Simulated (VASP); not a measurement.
# Zn4Se3S (P-4m2) in VASP: a series of runs

The runs below take Zn4Se3S through single point, with PBE.

All numbers are computed with VASP 6.6.1; they aren't measurements. Logs are shortened: lines on timing, memory, paths and dates and some standing lists are left out, and cuts for length are marked.

## Step 1: The cell of the first run

The structure is tetragonal, space group P-4m2 (No. 115). Conventional cell: a = 4.003 Å, b = 4.003 Å, c = 11.316 Å, α = 90.00°, β = 90.00°, γ = 90.00°. Within 3.2 Å of Zn (site symmetry 2mm) lie 2 S at 2.39 Å and 2 Se at 2.47 Å. Within 3.3 Å of Zn (site symmetry 2mm) lie 4 Se at 2.47 Å. Se (site symmetry 2mm) has 4 Zn at 2.47 Å within 3.3 Å. Se (site symmetry -4m2) has 4 Zn at 2.47 Å within 3.3 Å. Within 3.2 Å of S (site symmetry -4m2) lie 4 Zn at 2.39 Å.

## Step 2: Single point, PBE

INCAR reads:

```
  PREC = Accurate
  ENCUT = 520
  EDIFF = 1E-6
  ISMEAR = 0
  SIGMA = 0.1
  LREAL = F
  LASPH = T
  NELM = 100
  ALGO = Normal
  ISIF = 2
  LWAVE = F
  LCHARG = F
  GGA = PE
  NBANDS = 46
```

KPOINTS reads:

```
regular mesh
0
Gamma
  4 4 2
```

POSCAR reads:

```
Zn4Se3S
1.0
    4.0030812000      0.0000000000      0.0000000000
    0.0000000000      4.0030812000      0.0000000000
    0.0000000000      0.0000000000     11.3161736000
Zn Se S
4 3 1
Direct
    0.5000000000      0.0000000000      0.8848430000
    0.0000000000      0.5000000000      0.1151570000
    0.5000000000      0.0000000000      0.3715650000
    0.0000000000      0.5000000000      0.6284350000
    0.5000000000      0.5000000000      0.2434210000
    0.0000000000      0.0000000000      0.5000000000
    0.5000000000      0.5000000000      0.7565790000
    0.0000000000      0.0000000000      0.0000000000
```

Potentials or basis: VASP PAW PBE potentials, release 64 (Zn, Se, S).

Command:

```
cat potpaw_PBE.64/Zn/POTCAR potpaw_PBE.64/Se/POTCAR potpaw_PBE.64/S/POTCAR > POTCAR
mpirun -np 1 vasp_std > vasp.out
```

OUTCAR:

```text
PREC = Accurate
   ENCUT = 520
   EDIFF = 1E-6
   ISMEAR = 0
   LREAL = F
   LASPH = T
   NELM = 100
   ISIF = 2
   GGA = PE

 ion  position               nearest neighbor table
   1  0.500  0.000  0.885-   8 2.39   8 2.39   7 2.47   7 2.47
   2  0.000  0.500  0.115-   8 2.39   8 2.39   5 2.47   5 2.47
   3  0.500  0.000  0.372-   5 2.47   5 2.47   6 2.47   6 2.47
   4  0.000  0.500  0.628-   7 2.47   7 2.47   6 2.47   6 2.47
   5  0.500  0.500  0.243-   3 2.47   3 2.47   2 2.47   2 2.47
   6  0.000  0.000  0.500-   3 2.47   4 2.47   4 2.47   3 2.47
   7  0.500  0.500  0.757-   4 2.47   4 2.47   1 2.47   1 2.47
   8  0.000  0.000  0.000-   1 2.39   1 2.39   2 2.39   2 2.39

  LATTYP: Found a simple tetragonal cell.
 ALAT       =     4.0030812000
 C/A-ratio  =     2.8268658652

  Lattice vectors:

 A1 = (   4.0030812000,   0.0000000000,   0.0000000000)
 A2 = (   0.0000000000,   4.0030812000,   0.0000000000)
 A3 = (   0.0000000000,   0.0000000000,  11.3161736000)

Analysis of symmetry for initial positions (statically):
=====================================================================
 Subroutine PRICEL returns:
 Original cell was already a primitive cell.

 Routine SETGRP: Setting up the symmetry group for a
 simple tetragonal supercell.

 Subroutine GETGRP returns: Found  8 space group operations
 (whereof  8 operations were pure point group operations)
 out of a pool of 16 trial point group operations.

The static configuration has the point symmetry D_2d.

Analysis of symmetry for dynamics (positions and initial velocities):
=====================================================================
 Subroutine PRICEL returns:
 Original cell was already a primitive cell.

 Routine SETGRP: Setting up the symmetry group for a
 simple tetragonal supercell.

 Subroutine GETGRP returns: Found  8 space group operations
 (whereof  8 operations were pure point group operations)
 out of a pool of 16 trial point group operations.

The dynamic configuration has the point symmetry D_2d.

 Subroutine INISYM returns: Found  8 space group operations
 (whereof  8 operations are pure point group operations),
 and found     1 'primitive' translations

----------------------------------------------------------------------------------------

                                     Primitive cell

  volume of cell :     181.3378

  direct lattice vectors                    reciprocal lattice vectors
     4.003081200  0.000000000  0.000000000     0.249807573  0.000000000  0.000000000
     0.000000000  4.003081200  0.000000000     0.000000000  0.249807573  0.000000000
     0.000000000  0.000000000 11.316173600     0.000000000  0.000000000  0.088369093

  length of vectors
     4.003081200  4.003081200 11.316173600     0.249807573  0.249807573  0.088369093

  position of ions in fractional coordinates (direct lattice)
     0.500000000  0.000000000  0.884843000
     0.000000000  0.500000000  0.115157000
     0.500000000  0.000000000  0.371565000
     0.000000000  0.500000000  0.628435000
     0.500000000  0.500000000  0.243421000
     0.000000000  0.000000000  0.500000000
     0.500000000  0.500000000  0.756579000
     0.000000000  0.000000000  0.000000000

  ion indices of the primitive-cell ions
   primitive index   ion index
                 1           1
                 2           2
                 3           3
                 4           4
                 5           5
                 6           6
                 7           7
                 8           8

----------------------------------------------------------------------------------------

 KPOINTS: regular mesh

Automatic generation of k-mesh.
 Grid dimensions read from file:
 generate k-points for:    4    4    2

 Generating k-lattice:

  Cartesian coordinates                     Fractional coordinates (reciprocal lattice)
     0.062451893  0.000000000  0.000000000     0.250000000  0.000000000  0.000000000
     0.000000000  0.062451893  0.000000000     0.000000000  0.250000000  0.000000000
     0.000000000  0.000000000  0.044184547     0.000000000  0.000000000  0.500000000

  Length of vectors
     0.062451893  0.062451893  0.044184547

  Shift w.r.t. Gamma in fractional coordinates (k-lattice)
     0.000000000  0.000000000  0.000000000

 Subroutine IBZKPT returns following result:
 ===========================================

 Found     12 irreducible k-points:

 Following reciprocal coordinates:
            Coordinates               Weight
  0.000000  0.000000  0.000000      1.000000
  0.250000  0.000000  0.000000      4.000000
  0.500000  0.000000  0.000000      2.000000
  0.250000  0.250000  0.000000      4.000000
  0.500000  0.250000  0.000000      4.000000
  0.500000  0.500000  0.000000      1.000000
  0.000000  0.000000  0.500000      1.000000
  0.250000  0.000000  0.500000      4.000000
  0.500000  0.000000  0.500000      2.000000
  0.250000  0.250000  0.500000      4.000000
  0.500000  0.250000  0.500000      4.000000
  0.500000  0.500000  0.500000      1.000000
   k-points           NKPTS =     12   k-points in BZ     NKDIM =     12   number of bands    NBANDS=     46
   number of dos      NEDOS =    301   number of ions     NIONS =      8
   total plane-waves  NPLWV =  75600
   dimension x,y,z NGX =    30 NGY =   30 NGZ =   84
   dimension x,y,z NGXF=    60 NGYF=   60 NGZF=  168
   ions per type =               4   3   1
   NGX,Y,Z   is equivalent  to a cutoff of  12.46, 12.46, 12.34 a.u.
   NGXF,Y,Z  is equivalent  to a cutoff of  24.92, 24.92, 24.68 a.u.
 SYSTEM =  unknown system
   PREC   = accura    normal or accurate (medium, high low for compatibility)
   ISTART =      0    job   : 0-new  1-cont  2-samecut
   ICHARG =      2    charge: 1-file 2-atom 10-const
   ISPIN  =      1    spin polarized calculation?
   LNONCOLLINEAR =      F non collinear calculations
   LSORBIT =      F    spin-orbit coupling
   LASPH  =      T    aspherical Exc in radial PAW
   ENCUT  =  520.0 eV  38.22 Ry    6.18 a.u.   7.44  7.44 21.04*2*pi/ulx,y,z
   NELM   =    100;   NELMIN=  2; NELMDL= -5     # of ELM steps
   EDIFF  = 0.1E-05   stopping-criterion for ELM
   LREAL  =      F    real-space projection
   EDIFFG = 0.1E-04   stopping-criterion for IOM
   NSW    =      0    number of steps for IOM
   IBRION =     -1    ionic relax: 0-MD 1-quasi-New 2-CG
   NFREE  =      0    steps in history (QN), initial steepest desc. (CG)
   ISIF   =      2    stress and relaxation
   ISYM   =      2    0-nonsym 1-usesym 2-fastsym
   POTIM  = 0.5000    time-step for ionic-motion
   TEBEG  =    0.0;   TEEND  =   0.0 temperature during run
   PSTRESS=    0.0 pullay stress
   NELECT =      72.0000    total number of electrons
   NUPDOWN=      -1.0000    fix difference up-down
   EMIN   =  10.00;   EMAX   =-10.00  energy-range for DOS
   EFERMI =   0.00;   METHOD = LEGACY
   ISMEAR =     0;   SIGMA  =   0.10  broadening in eV -4-tet -1-fermi 0-gaus
   EFERMI_NEDOS =   21; number of points for ismear=-14 and -15
   IALGO  =     38    algorithm
   IMIX   =      4    mixing-type and parameters
     AMIX     =   0.40;   BMIX     =  1.00
     AMIX_MAG =   1.60;   BMIX_MAG =  1.00
  volume/ion in A,a.u.               =      22.67       152.97
  Fermi-wavevector in a.u.,A,eV,Ry     =   1.203251  2.273815 19.698688  1.447813
  Thomas-Fermi vector in A             =   2.339010
   LORBIT       =      0    0 simple, 1 ext, 2 COOP (PROOUT), +10 PAW based schemes
   GGA     = PE    functional components
   LHFCALC =     F    Hartree Fock is set to
   AEXX    =    0.0000 exact exchange contribution
   IVDW    =     0    specifies the selected vdW correction
   LEPSILON=     F    determine dielectric tensor
   LRPA    =     F    only Hartree local field effects (RPA)
 non-spin polarized calculation
 Gauss-broadening in eV      SIGMA  =   0.10
  energy-cutoff  :      520.00
  volume of cell :      181.34
 maximum number of plane-waves:      4963
 NGX is ok and might be reduce to    30

 number of electron      72.0000068 magnetization

 Free energy of the ion-electron system (eV)
  ---------------------------------------------------
  ext. energy  EPLUGINS =         0.00000000
  ---------------------------------------------------
  free energy    TOTEN  =       -24.81269217 eV

  energy without entropy =      -24.81269217  energy(sigma->0) =      -24.81269217

 E-fermi :   1.9481     XC(G=0):  -9.2522

 val. band max:        1.5116388790   @ k =   0.0000   0.0000   0.0000
 cond. band min:       2.8079981656   @ k =   0.0000   0.0000   0.0000
 fundamental gap:      1.2963592866
 Fermi energy:         1.9481215920

 k-point     1 :       0.0000    0.0000    0.0000
  band No.  band energies     occupation
      1     -11.5578      2.00000
      2     -11.0840      2.00000
      3     -11.0809      2.00000
      4     -10.5246      2.00000
      5      -4.9766      2.00000
      6      -4.9458      2.00000
[... 38 lines left out ...]
     45       7.4292      0.00000
     46       7.4434      0.00000

 k-point     2 :       0.2500    0.0000    0.0000
  band No.  band energies     occupation
      1     -11.3075      2.00000
      2     -10.9429      2.00000
      3     -10.9361      2.00000
      4     -10.5446      2.00000
      5      -4.9225      2.00000
      6      -4.9210      2.00000
[... 38 lines left out ...]
     45       7.8302      0.00000
     46       8.2509      0.00000

 k-point     3 :       0.5000    0.0000    0.0000
  band No.  band energies     occupation
      1     -10.8197      2.00000
      2     -10.7993      2.00000
      3     -10.7811      2.00000
      4     -10.7788      2.00000
      5      -4.8977      2.00000
      6      -4.8535      2.00000
[... 430 lines left out ...]
     45       8.8414      0.00000
     46       9.1077      0.00000

 k-point    12 :       0.5000    0.5000    0.5000
  band No.  band energies     occupation
      1     -10.5604      2.00000
      2     -10.5115      2.00000
      3     -10.5098      2.00000
      4     -10.5056      2.00000
      5      -4.8902      2.00000
      6      -4.8902      2.00000
[... 38 lines left out ...]
     45      10.4466      0.00000
     46      10.4487      0.00000

------------------------ aborting loop because EDIFF is reached ----------------------------------------

  FORCE on cell =-STRESS in cart. coord.  units (eV):
  Direction    XX          YY          ZZ          XY          YZ          ZX
  --------------------------------------------------------------------------------------
  -------------------------------------------------------------------------------------
  Total        0.4720291      0.4720291      0.0824963      0.0000000      0.0000000      0.0000000
  in kB        4.1705270      4.1705270      0.7288814      0.0000000      0.0000000      0.0000000
  external PRESSURE =       3.0233118 kB  Pullay stress =       0.0000000 kB

 VOLUME and BASIS-vectors are now :
 -----------------------------------------------------------------------------
  energy-cutoff  :      520.00
  volume of cell :      181.34
      direct lattice vectors                 reciprocal lattice vectors
     4.003081200  0.000000000  0.000000000     0.249807573  0.000000000  0.000000000
     0.000000000  4.003081200  0.000000000     0.000000000  0.249807573  0.000000000
     0.000000000  0.000000000 11.316173600     0.000000000  0.000000000  0.088369093

 POSITION                                       TOTAL-FORCE (eV/Angst)
 -----------------------------------------------------------------------------------
      2.00154      0.00000     10.01304         0.000000      0.000000      0.002709
      0.00000      2.00154      1.30314         0.000000      0.000000     -0.002709
      2.00154      0.00000      4.20469         0.000000      0.000000      0.000170
      0.00000      2.00154      7.11148         0.000000     -0.000000     -0.000170
      2.00154      2.00154      2.75459         0.000000      0.000000     -0.003946
      0.00000      0.00000      5.65809         0.000000      0.000000      0.000000
      2.00154      2.00154      8.56158         0.000000     -0.000000      0.003946
      0.00000      0.00000      0.00000         0.000000      0.000000      0.000000
 -----------------------------------------------------------------------------------
    total drift:                                0.000000      0.000000     -0.000000

  FREE ENERGIE OF THE ION-ELECTRON SYSTEM (eV)
  ---------------------------------------------------
  free  energy   TOTEN  =       -24.8126921736 eV

  energy  without entropy=      -24.8126921735  energy(sigma->0) =      -24.81269217
```

Run time: 56 s. Hardware: 1 thread of Intel Xeon 6975P-C (Granite Rapids), shared host; peak memory 0.3 GiB.

What came out:

- Free energy: -24.8127 eV
- Pressure: 0.3 GPa
- Largest force: 0.004 eV/Å
- Band gap on the k mesh: 1.30 eV

Forces on the atoms (eV/Å):
```
Zn   0.000  0.000  0.003
Zn   0.000  0.000 -0.003
Zn   0.000  0.000  0.000
Zn   0.000  0.000  0.000
Se   0.000  0.000 -0.004
Se   0.000  0.000  0.000
Se   0.000  0.000  0.004
S    0.000  0.000  0.000
```

Levels at points of the mesh, in eV from the valence-band top:
```tsv
k point	band 32	band 33	band 34	band 35	band 36	band 37	band 38	band 39	band 40	band 41
(0.00, 0.00, 0.00)	-1.06	-1.06	-0.06	0.00	0.00	1.30	3.11	3.47	3.90	3.98
(0.50, 0.00, 0.00)	-0.89	-0.85	-0.73	-0.70	-0.69	2.54	2.68	4.07	4.27	6.16
(0.50, 0.50, 0.00)	-2.55	-2.17	-2.12	-2.12	-2.03	2.99	3.21	3.56	3.56	5.46
(0.00, 0.00, 0.50)	-1.28	-0.52	-0.52	-0.28	-0.28	2.61	2.69	3.36	3.36	3.74
(0.50, 0.00, 0.50)	-1.57	-1.40	-0.72	-0.70	-0.70	3.24	3.40	3.41	3.54	5.93
(0.50, 0.50, 0.50)	-2.36	-2.36	-2.35	-2.28	-2.25	3.85	3.90	3.95	4.16	4.23
```

## Step 3: Single point, PBE

INCAR reads:

```
SYSTEM = Zn4Se3S
ALGO = Normal
EDIFF = 1E-7
ENCUT = 520
GGA = PE
ISIF = 2
ISMEAR = 0
LASPH = .TRUE.
LCHARG = .FALSE.
LREAL = .FALSE.
LWAVE = .FALSE.
NBANDS = 46
NELM = 100
PREC = Accurate
SIGMA = 0.1
```

KPOINTS reads:

```
k-points
0
G
  4 4 2
  0 0 0
```

POSCAR is that of step 2.

Potentials or basis: VASP PAW PBE potentials, release 64 (Zn, Se, S).

Command:

```
cat potpaw_PBE.64/Zn/POTCAR potpaw_PBE.64/Se/POTCAR potpaw_PBE.64/S/POTCAR > POTCAR
mpirun -np 1 vasp_std > vasp.out
```

OUTCAR:

```text
SYSTEM = Zn4Se3S
   EDIFF = 1E-7
   ENCUT = 520
   GGA = PE
   ISIF = 2
   ISMEAR = 0
   LASPH = .TRUE.
   LREAL = .FALSE.
   NELM = 100
   PREC = Accurate

 ion  position               nearest neighbor table
   1  0.500  0.000  0.885-   8 2.39   8 2.39   7 2.47   7 2.47
   2  0.000  0.500  0.115-   8 2.39   8 2.39   5 2.47   5 2.47
   3  0.500  0.000  0.372-   5 2.47   5 2.47   6 2.47   6 2.47
   4  0.000  0.500  0.628-   7 2.47   7 2.47   6 2.47   6 2.47
   5  0.500  0.500  0.243-   3 2.47   3 2.47   2 2.47   2 2.47
   6  0.000  0.000  0.500-   3 2.47   4 2.47   4 2.47   3 2.47
   7  0.500  0.500  0.757-   4 2.47   4 2.47   1 2.47   1 2.47
[... 787 lines left out ...]
  Total        0.4633048      0.4633048      0.0736635      0.0000000      0.0000000     -0.0000000
  in kB        4.0934448      4.0934448      0.6508408      0.0000000      0.0000000     -0.0000000
  external PRESSURE =       2.9459101 kB  Pullay stress =       0.0000000 kB

 VOLUME and BASIS-vectors are now :
 -----------------------------------------------------------------------------
  energy-cutoff  :      520.00
  volume of cell :      181.34
      direct lattice vectors                 reciprocal lattice vectors
     4.003081200  0.000000000  0.000000000     0.249807573  0.000000000  0.000000000
     0.000000000  4.003081200  0.000000000     0.000000000  0.249807573  0.000000000
     0.000000000  0.000000000 11.316173600     0.000000000  0.000000000  0.088369093

 POSITION                                       TOTAL-FORCE (eV/Angst)
 -----------------------------------------------------------------------------------
      2.00154      0.00000     10.01304         0.000000     -0.000000      0.002750
      0.00000      2.00154      1.30314         0.000000     -0.000000     -0.002750
      2.00154      0.00000      4.20469         0.000000     -0.000000      0.000169
      0.00000      2.00154      7.11148         0.000000     -0.000000     -0.000169
      2.00154      2.00154      2.75459         0.000000      0.000000     -0.003909
      0.00000      0.00000      5.65809         0.000000     -0.000000      0.000000
      2.00154      2.00154      8.56158         0.000000      0.000000      0.003909
      0.00000      0.00000      0.00000        -0.000000     -0.000000      0.000000
 -----------------------------------------------------------------------------------
    total drift:                                0.000000      0.000000     -0.000000

  FREE ENERGIE OF THE ION-ELECTRON SYSTEM (eV)
  ---------------------------------------------------
  free  energy   TOTEN  =       -24.8126926268 eV

  energy  without entropy=      -24.8126926268  energy(sigma->0) =      -24.81269263
```

Wall time 63 s (1 thread of Intel Xeon 6975P-C (Granite Rapids), shared host); peak memory 0.3 GiB.

Results:

| Quantity | Value |
| --- | --- |
| Free energy | -24.8127 eV |
| Pressure | 0.3 GPa |
| Largest force | 0.004 eV/Å |
| Band gap on the k mesh | 1.30 eV |

Forces on the atoms (eV/Å):
```
Zn   0.000  0.000  0.003
Zn   0.000  0.000 -0.003
Zn   0.000  0.000  0.000
Zn   0.000  0.000  0.000
Se   0.000  0.000 -0.004
Se   0.000  0.000  0.000
Se   0.000  0.000  0.004
S    0.000  0.000  0.000
```

Stress tensor (GPa, compression positive):
```
0.41 0.00 0.00
0.00 0.41 0.00
0.00 0.00 0.07
```
